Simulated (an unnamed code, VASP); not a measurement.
One calculation of Ti2Co, two programs

```xyz
6
Lattice="0.0000 3.3650 3.3650 3.3650 0.0000 3.3650 3.3650 3.3650 0.0000" Properties=species:S:1:pos:R:3 pbc="T T T"
Ti    0.8413    0.8413    0.8413
Ti    0.8413    2.5238    2.5238
Ti    2.5238    2.5238    0.8413
Ti    2.5238    0.8413    2.5238
Co    3.3650    3.3650    3.3650
Co    5.0475    5.0475    5.0475
```

Alike in both runs: task single point; functional PBEsol; k mesh 10 × 10 × 10; occupations gaussian, width 0.1 eV; collinear spin.

```csv
,VASP,unnamed code
version,VASP 6.6.1,unnamed code
potentials or method,"VASP PAW PBE potentials, release 64 (Ti_sv, Co)","scalar-relativistic, plane waves, PAW"
plane-wave cutoff (eV),520,420
valence electrons in the cell,66,82
```

The unnamed code gave:

| Item | Value |
| --- | --- |
| gap on the k mesh at the Fermi level (eV) | none |
| pressure (GPa) | 16.0 |
| net moment per atom (μB) | 0.19 |
| size of the moment on the site where the two differ most (μB) | 0.54 |

**Question.** What did VASP give for the same quantities?

**Answer.** gap on the k mesh at the Fermi level (eV): none; pressure (GPa): 15.8; net moment per atom (μB): 0.19; size of the moment on the site where the two differ most (μB): 0.52.

VASP's potentials were made for PBE, not for PBEsol. Site moments also hang on the region over which each program counts them. A gap of «none» marks a metal or a gap that the smearing closes. VASP's potentials hold 66 valence electrons a cell and the unnamed code's 82, so a difference there can come from the potentials and not from the codes.

Run times:

|  | VASP | unnamed code |
| --- | --- | --- |
| wall time | not given | 57 s |
| run on | 1 core | 1 thread |
| processor | Intel Xeon Platinum 8488C (Sapphire Rapids) | Arm Neoverse V1 |
| launch command | `mpirun -np 1 vasp_std > vasp.out` | `dft run input.yaml --threads 1 --pin off --max-ram 2560MiB --backend cpu --events-out ev --progress --plain --runs-dir out` |

Each run was timed once on a host shared with other jobs, which can slow it. A run may also have computed things that aren't shown. The unnamed code was a development build. These times show the scale of the cost.
